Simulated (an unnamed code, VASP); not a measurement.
**BAs in VASP and in the unnamed code**

```xyz
4
Lattice="-1.7046 1.7046 5.9334 1.7046 -1.7046 5.9334 1.7046 1.7046 -5.9334" Properties=species:S:1:pos:R:3 pbc="T T T"
B     0.0000    0.0000    6.9392
B     1.7046    0.0000    3.9726
As    0.0000    0.0000    4.9275
As    1.7046    0.0000    1.9608
```

Alike in both runs: functional PBE; k mesh 18 × 18 × 18; occupations gaussian, width 0.1 eV; no spin polarisation.

The unnamed code relaxed the structure, and its values are those at the end. VASP's run is a single point on that final structure, the one shown.

|  | VASP | unnamed code |
| --- | --- | --- |
| version | VASP 6.6.1 | unnamed code |
| potentials or method | VASP PAW PBE potentials, release 64 (B, As_d) | scalar-relativistic, plane waves, PAW |
| plane-wave cutoff (eV) | 560 | 420 |
| valence electrons in the cell | 36 | 36 |

|  | VASP | unnamed code | unnamed code less VASP |
| --- | --- | --- | --- |
| gap on the k mesh at the Fermi level (eV) | none | none | - |
| pressure (GPa) | -0.2 | 0.0 | +0.18 |
| rms of the force components (eV/Å) | 0.004 | 0.000 | -0.0042 |

A gap of «none» marks a metal or a gap that the smearing closes.

How long it took:

|  | VASP | unnamed code |
| --- | --- | --- |
| wall time | not given | 294 s |
| run on | 1 core | 1 thread |
| processor | Intel Xeon 6975P-C (Granite Rapids) | Intel Xeon Platinum 8259CL (Skylake/Cascade Lake) |
| launch command | `mpirun -np 1 vasp_std > vasp.out` | `dft run input.yaml --threads 1 --pin off --max-ram 2560MiB --backend cpu --events-out ev --progress --plain --runs-dir out` |

Each run was timed once on a host shared with other jobs, which can slow it. The unnamed code's time covers its whole relaxation, of 4 steps. The unnamed code was a development build. These times show the scale of the cost.
